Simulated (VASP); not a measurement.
**HgTe: single point with PBEsol**

HgTe:

```xyz
6
Lattice="4.6554 0.0000 0.0000 -2.3277 4.0317 0.0000 0.0000 0.0000 10.4232" Properties=species:S:1:pos:R:3 pbc="T T T"
Hg    0.7359    1.2746    0.0000
Hg   -1.5918    2.7571    6.9488
Hg    3.1837    0.0000    3.4744
Te    1.1303    1.9577    5.2116
Te   -1.1974    2.0740    1.7372
Te    2.3949    0.0000    8.6860
```

```
Program                : VASP 6.6.1
Task                   : single point
Functional             : PBEsol
Potentials or basis    : VASP PAW PBE potentials, release 64 (Hg, Te)
Cutoff                 : 520 eV
k mesh                 : 6 × 6 × 4
Occupations            : gaussian, width 0.02 eV
Spin                   : no spin polarisation
Dipole correction      : no
Further INCAR settings : ALGO = Normal; EDIFF = 1e-06; NBANDS = 36
```

```yaml
Pressure: -1.6 GPa
Largest_force: 0.039 eV/Å
Band_gap_on_the_k_mesh: 0.59 eV, indirect (least direct gap 0.77 eV)
```

Forces on the atoms (eV/Å):
```
Hg   0.020  0.034  0.000
Hg   0.020 -0.034  0.000
Hg  -0.039  0.000  0.000
Te  -0.014 -0.024  0.000
Te  -0.014  0.024  0.000
Te   0.028  0.000  0.000
```

Stress tensor (GPa, compression positive):
```
-1.47  0.00  0.00
 0.00 -1.47  0.00
 0.00  0.00 -1.78
```

Levels at points of the mesh, in eV from the valence-band top:
| k point | band 25 | band 26 | band 27 | band 28 | band 29 | band 30 |
| --- | --- | --- | --- | --- | --- | --- |
| (0.00, 0.00, 0.00) | -0.20 | -0.18 | -0.18 | 0.59 | 2.12 | 2.12 |
| (0.50, 0.00, 0.00) | -1.34 | -1.06 | -0.89 | 0.69 | 1.52 | 1.74 |
| (0.00, 0.00, 0.50) | -0.27 | -0.27 | 0.00 | 1.42 | 1.42 | 2.04 |
| (0.50, 0.00, 0.50) | -1.93 | -1.07 | -0.80 | 0.97 | 1.56 | 2.31 |

Run time: 5.2 min on 1 thread of AMD EPYC 7571, with other jobs on the host, peak memory 0.36 GiB.

Caveat: the PAW data sets were made with another functional, which shifts forces and pressure a little; spin-orbit coupling is left out, which moves the levels of the heavy elements. A k mesh can miss the band edges.
